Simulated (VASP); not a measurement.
# Pt (Fm-3m) in VASP: relaxation of cell and atoms with PBEsol

Aim: the relaxation of cell and atoms of Pt with PBEsol.

Everything below comes from runs of VASP 6.6.1. Logs are shortened: lines on timing, memory, paths and dates and some standing lists are left out, and cuts for length are marked.

## (1) The cell of the first run

It takes space group Fm-3m (No. 225, cubic). Conventional cell: a = 3.920 Å, b = 3.920 Å, c = 3.920 Å, α = 90.00°, β = 90.00°, γ = 90.00°. Within 3.7 Å of Pt (site symmetry m-3m) lie 12 Pt at 2.77 Å.

## (2) Relaxation of cell and atoms, PBEsol

INCAR reads:

```
  PREC = Accurate
  ENCUT = 500
  EDIFF = 1E-7
  ISMEAR = 0
  SIGMA = 0.1
  LREAL = F
  LASPH = T
  NELM = 120
  ALGO = Normal
  ISIF = 3
  LWAVE = F
  LCHARG = F
  GGA = PS
  IBRION = 2
  NSW = 100
  EDIFFG = -0.002
  GGA_COMPAT = F
  NELMIN = 4
```

KPOINTS reads:

```
regular mesh
0
Gamma
  18 18 18
```

POSCAR reads:

```
Pt
1.0
    0.0000000000      1.9600000000      1.9600000000
    1.9600000000      0.0000000000      1.9600000000
    1.9600000000      1.9600000000      0.0000000000
Pt
1
Direct
    0.0000000000      0.0000000000      0.0000000000
```

Potentials or basis: VASP PAW PBE potentials, release 64 (Pt).

Started as:

```
cat potpaw_PBE.64/Pt/POTCAR > POTCAR
mpirun -np 1 vasp_std > vasp.out
```

OUTCAR:

```text
PREC = Accurate
   ENCUT = 500
   EDIFF = 1E-7
   ISMEAR = 0
   LREAL = F
   LASPH = T
   NELM = 120
   ISIF = 3
   GGA = PS
   IBRION = 2
   NSW = 100
   EDIFFG = -0.002
   NELMIN = 4

 ion  position               nearest neighbor table
   1  0.000  0.000  0.000-

  LATTYP: Found a face centered cubic cell.
 ALAT       =     3.9200000000

  Lattice vectors:

 A1 = (   0.0000000000,   1.9600000000,   1.9600000000)
 A2 = (   1.9600000000,   0.0000000000,   1.9600000000)
 A3 = (   1.9600000000,   1.9600000000,   0.0000000000)

Analysis of symmetry for initial positions (statically):
=====================================================================
 Subroutine PRICEL returns:
 Original cell was already a primitive cell.

 Routine SETGRP: Setting up the symmetry group for a
 face centered cubic supercell.

 Subroutine GETGRP returns: Found 48 space group operations
 (whereof 48 operations were pure point group operations)
 out of a pool of 48 trial point group operations.

The static configuration has the point symmetry O_h .

Analysis of symmetry for dynamics (positions and initial velocities):
=====================================================================
 Subroutine PRICEL returns:
 Original cell was already a primitive cell.

 Routine SETGRP: Setting up the symmetry group for a
 face centered cubic supercell.

 Subroutine GETGRP returns: Found 48 space group operations
 (whereof 48 operations were pure point group operations)
 out of a pool of 48 trial point group operations.

The dynamic configuration has the point symmetry O_h .

 Subroutine INISYM returns: Found 48 space group operations
 (whereof 48 operations are pure point group operations),
 and found     1 'primitive' translations

----------------------------------------------------------------------------------------

                                     Primitive cell

  volume of cell :      15.0591

  direct lattice vectors                    reciprocal lattice vectors
     0.000000000  1.960000000  1.960000000    -0.255102041  0.255102041  0.255102041
     1.960000000  0.000000000  1.960000000     0.255102041 -0.255102041  0.255102041
     1.960000000  1.960000000  0.000000000     0.255102041  0.255102041 -0.255102041

  length of vectors
     2.771858582  2.771858582  2.771858582     0.441849696  0.441849696  0.441849696

  position of ions in fractional coordinates (direct lattice)
     0.000000000  0.000000000  0.000000000

  ion indices of the primitive-cell ions
   primitive index   ion index
                 1           1

----------------------------------------------------------------------------------------

 KPOINTS: regular mesh

Automatic generation of k-mesh.
 Grid dimensions read from file:
 generate k-points for:   18   18   18

 Generating k-lattice:

  Cartesian coordinates                     Fractional coordinates (reciprocal lattice)
    -0.014172336  0.014172336  0.014172336     0.055555556  0.000000000  0.000000000
     0.014172336 -0.014172336  0.014172336     0.000000000  0.055555556  0.000000000
     0.014172336  0.014172336 -0.014172336     0.000000000  0.000000000  0.055555556

  Length of vectors
     0.024547205  0.024547205  0.024547205

  Shift w.r.t. Gamma in fractional coordinates (k-lattice)
     0.000000000  0.000000000  0.000000000

 Subroutine IBZKPT returns following result:
 ===========================================

 Found    195 irreducible k-points:

 Following reciprocal coordinates:
            Coordinates               Weight
  0.000000  0.000000  0.000000      1.000000
  0.055556  0.000000  0.000000      8.000000
  0.111111  0.000000  0.000000      8.000000
  0.166667  0.000000  0.000000      8.000000
  0.222222  0.000000  0.000000      8.000000
  0.277778  0.000000  0.000000      8.000000
[... 16 lines left out ...]
 -0.277778  0.055556  0.000000     24.000000
 -0.222222  0.055556  0.000000     24.000000
 [... further k-points ...]
   k-points           NKPTS =    195   k-points in BZ     NKDIM =    195   number of bands    NBANDS=      9
   number of dos      NEDOS =    301   number of ions     NIONS =      1
   total plane-waves  NPLWV =   8000
   dimension x,y,z NGX =    20 NGY =   20 NGZ =   20
   dimension x,y,z NGXF=    40 NGYF=   40 NGZF=   40
   ions per type =               1
   NGX,Y,Z   is equivalent  to a cutoff of  12.00, 12.00, 12.00 a.u.
   NGXF,Y,Z  is equivalent  to a cutoff of  23.99, 23.99, 23.99 a.u.
 SYSTEM =  unknown system
   PREC   = accura    normal or accurate (medium, high low for compatibility)
   ISTART =      0    job   : 0-new  1-cont  2-samecut
   ICHARG =      2    charge: 1-file 2-atom 10-const
   ISPIN  =      1    spin polarized calculation?
   LNONCOLLINEAR =      F non collinear calculations
   LSORBIT =      F    spin-orbit coupling
   LASPH  =      T    aspherical Exc in radial PAW
   ENCUT  =  500.0 eV  36.75 Ry    6.06 a.u.   5.05  5.05  5.05*2*pi/ulx,y,z
   NELM   =    120;   NELMIN=  4; NELMDL= -5     # of ELM steps
   EDIFF  = 0.1E-06   stopping-criterion for ELM
   LREAL  =      F    real-space projection
   EDIFFG = -.2E-02   stopping-criterion for IOM
   NSW    =    100    number of steps for IOM
   IBRION =      2    ionic relax: 0-MD 1-quasi-New 2-CG
   NFREE  =      1    steps in history (QN), initial steepest desc. (CG)
   ISIF   =      3    stress and relaxation
   ISYM   =      2    0-nonsym 1-usesym 2-fastsym
   POTIM  = 0.5000    time-step for ionic-motion
   TEBEG  =    0.0;   TEEND  =   0.0 temperature during run
   PSTRESS=    0.0 pullay stress
   NELECT =      10.0000    total number of electrons
   NUPDOWN=      -1.0000    fix difference up-down
   EMIN   =  10.00;   EMAX   =-10.00  energy-range for DOS
   EFERMI =   0.00;   METHOD = LEGACY
   ISMEAR =     0;   SIGMA  =   0.10  broadening in eV -4-tet -1-fermi 0-gaus
   EFERMI_NEDOS =   21; number of points for ismear=-14 and -15
   IALGO  =     38    algorithm
   IMIX   =      4    mixing-type and parameters
     AMIX     =   0.40;   BMIX     =  1.00
     AMIX_MAG =   1.60;   BMIX_MAG =  1.00
  volume/ion in A,a.u.               =      15.06       101.62
  Fermi-wavevector in a.u.,A,eV,Ry     =   1.428265  2.699029 27.755077  2.039941
  Thomas-Fermi vector in A             =   2.548345
   LORBIT       =      0    0 simple, 1 ext, 2 COOP (PROOUT), +10 PAW based schemes
   GGA     = PS    functional components
   LHFCALC =     F    Hartree Fock is set to
   AEXX    =    0.0000 exact exchange contribution
   IVDW    =     0    specifies the selected vdW correction
   LEPSILON=     F    determine dielectric tensor
   LRPA    =     F    only Hartree local field effects (RPA)
 conjugate gradient relaxation of ions
 non-spin polarized calculation
 Gauss-broadening in eV      SIGMA  =   0.10
  energy-cutoff  :      500.00
  volume of cell :       15.06
 maximum number of plane-waves:       392
   NGX = 11   NGY = 11   NGZ = 11

--------------------------------------- Ionic step        1  -------------------------------------------

 number of electron      10.0000001 magnetization

 Free energy of the ion-electron system (eV)
  ---------------------------------------------------
  ext. energy  EPLUGINS =         0.00000000
  ---------------------------------------------------
  free energy    TOTEN  =        -6.96538325 eV

  energy without entropy =       -6.95471526  energy(sigma->0) =       -6.96004926

------------------------ aborting loop because EDIFF is reached ----------------------------------------

  FORCE on cell =-STRESS in cart. coord.  units (eV):
  Direction    XX          YY          ZZ          XY          YZ          ZX
  --------------------------------------------------------------------------------------
  -------------------------------------------------------------------------------------
  Total       -0.0792172     -0.0792172     -0.0792172      0.0000000      0.0000000     -0.0000000
  in kB       -8.4281469     -8.4281469     -8.4281469      0.0000000      0.0000000     -0.0000000
  external PRESSURE =      -8.4281469 kB  Pullay stress =       0.0000000 kB
[... 55 lines left out ...]
  energy  without entropy=       -6.9540449665  energy(sigma->0) =       -6.95927764

--------------------------------------- Ionic step        3  -------------------------------------------

 number of electron      10.0000001 magnetization

 Free energy of the ion-electron system (eV)
  ---------------------------------------------------
  ext. energy  EPLUGINS =         0.00000000
  ---------------------------------------------------
  free energy    TOTEN  =        -6.96550248 eV

  energy without entropy =       -6.95488675  energy(sigma->0) =       -6.96019461

 E-fermi :  11.1835     XC(G=0): -13.6547

 val. band max:       11.1831052682   @ k =  -0.3333   0.3889   0.1111
 cond. band min:      11.1938292295   @ k =   0.3889   0.2222   0.0000
 fundamental gap:      0.0107239613
 Fermi energy:        11.1835448353

 k-point     1 :       0.0000    0.0000    0.0000
  band No.  band energies     occupation
      1       0.8356      2.00000
      2       7.3476      2.00000
      3       7.3476      2.00000
      4       7.3476      2.00000
      5       9.5417      2.00000
      6       9.5417      2.00000
      7      25.7939      0.00000
      8      30.7760      0.00000
      9      30.7760      0.00000
[... 265 lines left out ...]
 k-point    24 :      -0.2222    0.0556    0.0000
  band No.  band energies     occupation
      1       2.8934      2.00000
      2       6.8424      2.00000
      3       7.7451      2.00000
      4       7.8143      2.00000
      5       9.3393      2.00000
      6      10.0282      2.00000
      7      24.8479      0.00000
      8      27.7215      0.00000
      9      32.2556      0.00000

 [... further k-points ...]

------------------------ aborting loop because EDIFF is reached ----------------------------------------

  FORCE on cell =-STRESS in cart. coord.  units (eV):
  Direction    XX          YY          ZZ          XY          YZ          ZX
  --------------------------------------------------------------------------------------
  -------------------------------------------------------------------------------------
  Total        0.0005868      0.0005868      0.0005868      0.0000000     -0.0000000      0.0000000
  in kB        0.0626203      0.0626203      0.0626203      0.0000000     -0.0000000      0.0000000
  external PRESSURE =       0.0626203 kB  Pullay stress =       0.0000000 kB
[... 16 lines left out ...]
  FREE ENERGIE OF THE ION-ELECTRON SYSTEM (eV)
  ---------------------------------------------------
  free  energy   TOTEN  =        -6.9655024772 eV

  energy  without entropy=       -6.9548867507  energy(sigma->0) =       -6.96019461

 reached required accuracy - stopping structural energy minimisation
```

It took 32 s on 1 thread of Intel Xeon 8481C, shared host; peak memory 0.15 GiB.

Results:

```yaml
Free_energy: -6.9655 eV
Relaxed_volume: 15.01 Å³/atom
Relaxed_cell: a = 2.769 Å, b = 2.769 Å, c = 2.769 Å, α = 60.00°, β = 60.00°, γ = 60.00°
Space_group_after_relaxing_to_0.1_Å: Fm-3m (No. 225)
Energy_gained_by_relaxing: 0.1 meV/atom
Ionic_steps: 3
Pressure_after_relaxing: 0.0 GPa
Band_gap_on_the_k_mesh: zero (bands 5 and 6 overlap by 2.25 eV)
```

Step by step:
```tsv
step	energy change (eV)	largest force (eV/Å)	pressure (GPa)	volume (Å³)
1	0.0000	0.0000	-0.84	15.06
2	0.0009	0.0000	2.53	14.89
3	-0.0001	0.0000	0.01	15.01
```

Final structure:
```xyz
1
Lattice="0.0000 1.9581 1.9581 1.9581 0.0000 1.9581 1.9581 1.9581 0.0000" Properties=species:S:1:pos:R:3 pbc="T T T"
Pt    0.0000    0.0000    0.0000
```

Levels at points of the mesh, in eV from the Fermi level:
| k point | band 2 | band 3 | band 4 | band 5 | band 6 | band 7 | band 8 | band 9 |
| --- | --- | --- | --- | --- | --- | --- | --- | --- |
| (0.00, 0.00, 0.00) | -3.84 | -3.84 | -3.84 | -1.64 | -1.64 | 14.61 | 19.59 | 19.59 |
| (0.50, 0.00, 0.00) | -3.90 | -3.90 | -0.57 | 0.04 | 0.04 | 5.83 | 14.16 | 18.97 |
| (0.50, 0.50, 0.00) | -6.70 | 0.02 | 0.49 | 0.49 | 1.70 | 8.88 | 11.35 | 11.35 |

Caveat: the PAW data sets were made with another functional, which shifts forces and pressure a little; spin-orbit coupling is left out, which moves the levels of the heavy elements.
